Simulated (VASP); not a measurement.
# Fe (Fm-3m) in VASP: notebook

Fe is run at these levels: PBE, PBE+D3(BJ); tasks: single point.

Everything below comes from runs of VASP 6.6.1. Logs are shortened: lines on timing, memory, paths and dates and some standing lists are left out, and cuts for length are marked.

## Step 1: The cell of the first run

It takes space group Fm-3m (No. 225, cubic). Conventional cell: a = 3.449 Å, b = 3.449 Å, c = 3.449 Å, α = 90.00°, β = 90.00°, γ = 90.00°. Within 3.2 Å of Fe (site symmetry m-3m) lie 12 Fe at 2.44 Å.

## Step 2: Single point, PBE

INCAR reads:

```
PREC = Accurate ; ENCUT = 600
EDIFF = 1E-6 ; ISMEAR = -1
SIGMA = 0.0577 ; LREAL = False
LASPH = True ; NELM = 120
ALGO = Normal ; ISIF = 2
LWAVE = False ; LCHARG = False
GGA = PE ; NBANDS = 10
GGA_COMPAT = False
```

KPOINTS reads:

```
regular mesh
0
Gamma
  9 9 9
```

POSCAR reads:

```
Fe
1.0
    0.0000000000      1.7245111484      1.7245111484
    1.7245111484      0.0000000000      1.7245111484
    1.7245111484      1.7245111484      0.0000000000
Fe
1
Direct
    0.0000000000      0.0000000000      0.0000000000
```

Potentials or basis: VASP PAW PBE potentials, release 64 (Fe).

The run is started by

```bash
cat potpaw_PBE.64/Fe/POTCAR > POTCAR
mpirun -np 1 vasp_std > vasp.out
```

OUTCAR:

```text
PREC = Accurate
   ENCUT = 600
   EDIFF = 1E-6
   ISMEAR = -1
   LREAL = False
   LASPH = True
   NELM = 120
   ISIF = 2
   GGA = PE

 ion  position               nearest neighbor table
   1  0.000  0.000  0.000-

  LATTYP: Found a face centered cubic cell.
 ALAT       =     3.4490222968

  Lattice vectors:

 A1 = (   0.0000000000,   1.7245111484,   1.7245111484)
 A2 = (   1.7245111484,   0.0000000000,   1.7245111484)
 A3 = (   1.7245111484,   1.7245111484,   0.0000000000)

Analysis of symmetry for initial positions (statically):
=====================================================================
 Subroutine PRICEL returns:
 Original cell was already a primitive cell.

 Routine SETGRP: Setting up the symmetry group for a
 face centered cubic supercell.

 Subroutine GETGRP returns: Found 48 space group operations
 (whereof 48 operations were pure point group operations)
 out of a pool of 48 trial point group operations.

The static configuration has the point symmetry O_h .

Analysis of symmetry for dynamics (positions and initial velocities):
=====================================================================
 Subroutine PRICEL returns:
 Original cell was already a primitive cell.

 Routine SETGRP: Setting up the symmetry group for a
 face centered cubic supercell.

 Subroutine GETGRP returns: Found 48 space group operations
 (whereof 48 operations were pure point group operations)
 out of a pool of 48 trial point group operations.

The dynamic configuration has the point symmetry O_h .

 Subroutine INISYM returns: Found 48 space group operations
 (whereof 48 operations are pure point group operations),
 and found     1 'primitive' translations

----------------------------------------------------------------------------------------

                                     Primitive cell

  volume of cell :      10.2572

  direct lattice vectors                    reciprocal lattice vectors
     0.000000000  1.724511148  1.724511148    -0.289937238  0.289937238  0.289937238
     1.724511148  0.000000000  1.724511148     0.289937238 -0.289937238  0.289937238
     1.724511148  1.724511148  0.000000000     0.289937238  0.289937238 -0.289937238

  length of vectors
     2.438827055  2.438827055  2.438827055     0.502186028  0.502186028  0.502186028

  position of ions in fractional coordinates (direct lattice)
     0.000000000  0.000000000  0.000000000

  ion indices of the primitive-cell ions
   primitive index   ion index
                 1           1

----------------------------------------------------------------------------------------

 KPOINTS: regular mesh

Automatic generation of k-mesh.
 Grid dimensions read from file:
 generate k-points for:    9    9    9

 Generating k-lattice:

  Cartesian coordinates                     Fractional coordinates (reciprocal lattice)
    -0.032215249  0.032215249  0.032215249     0.111111111  0.000000000  0.000000000
     0.032215249 -0.032215249  0.032215249     0.000000000  0.111111111  0.000000000
     0.032215249  0.032215249 -0.032215249     0.000000000  0.000000000  0.111111111

  Length of vectors
     0.055798448  0.055798448  0.055798448

  Shift w.r.t. Gamma in fractional coordinates (k-lattice)
     0.000000000  0.000000000  0.000000000

 Subroutine IBZKPT returns following result:
 ===========================================

 Found     35 irreducible k-points:

 Following reciprocal coordinates:
            Coordinates               Weight
  0.000000  0.000000  0.000000      1.000000
  0.111111  0.000000  0.000000      8.000000
  0.222222  0.000000  0.000000      8.000000
  0.333333  0.000000  0.000000      8.000000
  0.444444  0.000000  0.000000      8.000000
  0.111111  0.111111  0.000000      6.000000
[... 16 lines left out ...]
 -0.333333  0.333333  0.000000     12.000000
  0.444444  0.444444  0.000000      6.000000
 [... further k-points ...]
   k-points           NKPTS =     35   k-points in BZ     NKDIM =     35   number of bands    NBANDS=     10
   number of dos      NEDOS =    301   number of ions     NIONS =      1
   total plane-waves  NPLWV =   8000
   dimension x,y,z NGX =    20 NGY =   20 NGZ =   20
   dimension x,y,z NGXF=    40 NGYF=   40 NGZF=   40
   ions per type =               1
   NGX,Y,Z   is equivalent  to a cutoff of  13.63, 13.63, 13.63 a.u.
   NGXF,Y,Z  is equivalent  to a cutoff of  27.27, 27.27, 27.27 a.u.
 SYSTEM =  unknown system
   PREC   = accura    normal or accurate (medium, high low for compatibility)
   ISTART =      0    job   : 0-new  1-cont  2-samecut
   ICHARG =      2    charge: 1-file 2-atom 10-const
   ISPIN  =      1    spin polarized calculation?
   LNONCOLLINEAR =      F non collinear calculations
   LSORBIT =      F    spin-orbit coupling
   LASPH  =      T    aspherical Exc in radial PAW
   ENCUT  =  600.0 eV  44.10 Ry    6.64 a.u.   4.87  4.87  4.87*2*pi/ulx,y,z
   NELM   =    120;   NELMIN=  2; NELMDL= -5     # of ELM steps
   EDIFF  = 0.1E-05   stopping-criterion for ELM
   LREAL  =      F    real-space projection
   EDIFFG = 0.1E-04   stopping-criterion for IOM
   NSW    =      0    number of steps for IOM
   IBRION =     -1    ionic relax: 0-MD 1-quasi-New 2-CG
   NFREE  =      0    steps in history (QN), initial steepest desc. (CG)
   ISIF   =      2    stress and relaxation
   ISYM   =      2    0-nonsym 1-usesym 2-fastsym
   POTIM  = 0.5000    time-step for ionic-motion
   TEBEG  =    0.0;   TEEND  =   0.0 temperature during run
   PSTRESS=    0.0 pullay stress
   NELECT =       8.0000    total number of electrons
   NUPDOWN=      -1.0000    fix difference up-down
   EMIN   =  10.00;   EMAX   =-10.00  energy-range for DOS
   EFERMI =   0.00;   METHOD = LEGACY
   ISMEAR =    -1;   SIGMA  =   0.06  broadening in eV -4-tet -1-fermi 0-gaus
   EFERMI_NEDOS =   21; number of points for ismear=-14 and -15
   IALGO  =     38    algorithm
   IMIX   =      4    mixing-type and parameters
     AMIX     =   0.40;   BMIX     =  1.00
     AMIX_MAG =   1.60;   BMIX_MAG =  1.00
  volume/ion in A,a.u.               =      10.26        69.22
  Fermi-wavevector in a.u.,A,eV,Ry     =   1.506938  2.847701 30.896970  2.270863
  Thomas-Fermi vector in A             =   2.617590
   LORBIT       =      0    0 simple, 1 ext, 2 COOP (PROOUT), +10 PAW based schemes
   GGA     = PE    functional components
   LHFCALC =     F    Hartree Fock is set to
   AEXX    =    0.0000 exact exchange contribution
   IVDW    =     0    specifies the selected vdW correction
   LEPSILON=     F    determine dielectric tensor
   LRPA    =     F    only Hartree local field effects (RPA)
 non-spin polarized calculation
  energy-cutoff  :      600.00
  volume of cell :       10.26
 maximum number of plane-waves:       349
   NGX =  9   NGY =  9   NGZ =  9

 number of electron       8.0000004 magnetization

 Free energy of the ion-electron system (eV)
  ---------------------------------------------------
  ext. energy  EPLUGINS =         0.00000000
  ---------------------------------------------------
  free energy    TOTEN  =        -8.08663408 eV

  energy without entropy =       -8.07230602  energy(sigma->0) =       -8.07947005

 E-fermi :   6.8134     XC(G=0): -13.7560

 val. band max:        6.8008459971   @ k =   0.1111   0.1111   0.0000
 cond. band min:       6.8567354553   @ k =  -0.4444   0.3333   0.0000
 fundamental gap:      0.0558894582
 Fermi energy:         6.8133843123

 k-point     1 :       0.0000    0.0000    0.0000
  band No.  band energies     occupation
      1      -2.0450      2.00000
      2       5.1380      2.00000
      3       5.1380      2.00000
      4       5.1380      2.00000
      5       6.6850      1.80488
      6       6.6850      1.80488
      7      30.0813      0.00000
      8      35.5769      0.00000
      9      35.5769      0.00000
     10      35.5769      0.00000

 k-point     2 :       0.1111    0.0000    0.0000
  band No.  band energies     occupation
      1      -1.5269      2.00000
      2       4.9553      2.00000
      3       5.2763      2.00000
      4       5.2763      2.00000
      5       6.6261      1.92499
      6       6.6261      1.92499
      7      29.1040      0.00000
      8      32.1109      0.00000
      9      35.0888      0.00000
     10      35.0888      0.00000

 k-point     3 :       0.2222    0.0000    0.0000
  band No.  band energies     occupation
      1      -0.1330      2.00000
      2       4.6415      2.00000
      3       5.4275      2.00000
      4       5.4275      2.00000
      5       6.7135      1.69915
      6       6.7135      1.69915
      7      24.4328      0.00000
      8      30.7714      0.00000
      9      34.4111      0.00000
     10      34.4111      0.00000

 k-point     4 :       0.3333    0.0000    0.0000
  band No.  band energies     occupation
      1       1.3809      2.00000
      2       4.9965      2.00000
      3       5.2613      2.00000
      4       5.2613      2.00000
      5       7.2218      0.00169
      6       7.2218      0.00169
      7      19.4553      0.00000
      8      29.6032      0.00000
      9      33.9808      0.00000
     10      33.9808      0.00000

 k-point     5 :       0.4444    0.0000    0.0000
  band No.  band energies     occupation
      1       1.9064      2.00000
      2       5.0735      2.00000
      3       5.0735      2.00000
      4       6.5746      1.96859
      5       7.6786      0.00000
      6       7.6786      0.00000
      7      15.7185      0.00000
      8      28.7719      0.00000
      9      33.7879      0.00000
     10      33.7879      0.00000

 k-point     6 :       0.1111    0.1111    0.0000
  band No.  band energies     occupation
      1      -1.3574      2.00000
      2       4.7992      2.00000
      3       5.3916      2.00000
      4       5.3916      2.00000
      5       6.3747      1.99900
      6       6.8008      1.10823
      7      29.6482      0.00000
      8      32.6990      0.00000
      9      32.8719      0.00000
     10      32.8719      0.00000
[... 183 lines left out ...]
 k-point    21 :       0.4444    0.3333    0.0000
  band No.  band energies     occupation
      1       2.1773      2.00000
      2       2.9847      2.00000
      3       6.3457      1.99940
      4       7.1114      0.01137
      5       7.8197      0.00000
      6       9.2885      0.00000
      7      21.1664      0.00000
      8      22.1691      0.00000
      9      24.6552      0.00000
     10      29.6382      0.00000

 k-point    22 :      -0.4444    0.3333    0.0000
  band No.  band energies     occupation
      1       2.6391      2.00000
      2       3.1890      2.00000
      3       5.6475      2.00000
      4       6.8567      0.64107
      5       7.7803      0.00000
      6      12.5511      0.00000
      7      17.0950      0.00000
      8      20.1004      0.00000
      9      25.4029      0.00000
     10      30.0527      0.00000

 k-point    23 :      -0.3333    0.3333    0.0000
  band No.  band energies     occupation
      1       3.2836      2.00000
      2       3.5364      2.00000
      3       4.8349      2.00000
      4       6.4837      1.99343
      5       7.3581      0.00016
      6      13.3201      0.00000
      7      16.1017      0.00000
      8      19.5776      0.00000
      9      27.4959      0.00000
     10      30.3470      0.00000

 k-point    24 :       0.4444    0.4444    0.0000
  band No.  band energies     occupation
      1       1.8835      2.00000
      2       2.6501      2.00000
      3       7.6836      0.00000
      4       7.8967      0.00000
      5       7.8967      0.00000
      6       9.3373      0.00000
      7      19.3977      0.00000
      8      23.3036      0.00000
      9      23.3036      0.00000
     10      28.4290      0.00000

 [... further k-points ...]

------------------------ aborting loop because EDIFF is reached ----------------------------------------

  FORCE on cell =-STRESS in cart. coord.  units (eV):
  Direction    XX          YY          ZZ          XY          YZ          ZX
  --------------------------------------------------------------------------------------
  -------------------------------------------------------------------------------------
  Total       -0.0455198     -0.0455198     -0.0455198      0.0000000      0.0000000      0.0000000
  in kB       -7.1102250     -7.1102250     -7.1102250      0.0000000      0.0000000      0.0000000
  external PRESSURE =      -7.1102250 kB  Pullay stress =       0.0000000 kB

 VOLUME and BASIS-vectors are now :
 -----------------------------------------------------------------------------
  energy-cutoff  :      600.00
  volume of cell :       10.26
      direct lattice vectors                 reciprocal lattice vectors
     0.000000000  1.724511148  1.724511148    -0.289937238  0.289937238  0.289937238
     1.724511148  0.000000000  1.724511148     0.289937238 -0.289937238  0.289937238
     1.724511148  1.724511148  0.000000000     0.289937238  0.289937238 -0.289937238

 POSITION                                       TOTAL-FORCE (eV/Angst)
 -----------------------------------------------------------------------------------
      0.00000      0.00000      0.00000         0.000000      0.000000      0.000000
 -----------------------------------------------------------------------------------
    total drift:                                0.000000      0.000000      0.000000

  FREE ENERGIE OF THE ION-ELECTRON SYSTEM (eV)
  ---------------------------------------------------
  free  energy   TOTEN  =        -8.0866340845 eV

  energy  without entropy=       -8.0723060228  energy(sigma->0) =       -8.07947005
```

It took 3.7 s on 1 thread of Intel Xeon Platinum 8488C (Sapphire Rapids), shared host; peak memory 0.12 GiB.

What came out:

```yaml
Free_energy: -8.0866 eV
Pressure: -0.7 GPa
Band_gap_on_the_k_mesh: zero (band 4 reaches 7.90 eV, above the bottom of band 5 at 6.11 eV)
```

Caveat: the run has no spin polarisation.

[end of part 1 of 2]
